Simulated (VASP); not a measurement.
Input of a VASP 6.6.1 run:

The input INCAR:

```
ALGO = Fast ; EDIFF = 1E-7
ENCUT = 520 ; GGA = PE
ISIF = 2 ; ISMEAR = 0
LASPH = True ; LCHARG = False
LREAL = False ; LWAVE = False
NBANDS = 22 ; NELM = 100
PREC = Accurate ; SIGMA = 0.1
```

File KPOINTS:

```
k-points
0
Gamma
  3 3 6
```

The input POSCAR:

```
Cs2Ta
1.0
    6.7044010792      0.0000000000      0.0000000000
   -3.3522005396      5.8061816517      0.0000000000
    0.0000000000      0.0000000000      3.2007752913
Cs Ta
2 1
Direct
    0.3333333333      0.6666666667      0.5000000000
    0.6666666667      0.3333333333      0.5000000000
    0.0000000000      0.0000000000      0.0000000000
```

Potentials or basis: VASP PAW PBE potentials, release 64 (Cs_sv, Ta_pv).

Run with:

```console
$ cat potpaw_PBE.64/Cs_sv/POTCAR potpaw_PBE.64/Ta_pv/POTCAR > POTCAR
$ mpirun -np 1 vasp_std > vasp.out
```

**Question.** Predict the band gap on the k mesh.

**Answer.** Zero (an odd number of electrons rules out a gap without spin polarisation).

**Question.** What does it give for the pressure?

**Answer.** 0.1 GPa.

Stress tensor (GPa, compression positive):
```
0.06 0.00 0.00
0.00 0.06 0.00
0.00 0.00 0.26
```

Caveat: the k points lie up to 0.36 Å⁻¹ apart, too coarse for converged energies and pressures of a metal; spin-orbit coupling is left out, which moves the levels of the heavy elements.

Cost: the PBE single point behind this (3 atoms in its input) took 94 s of wall time on one MPI rank of Intel Xeon 8259CL. The host was shared with other jobs, which can slow a run.
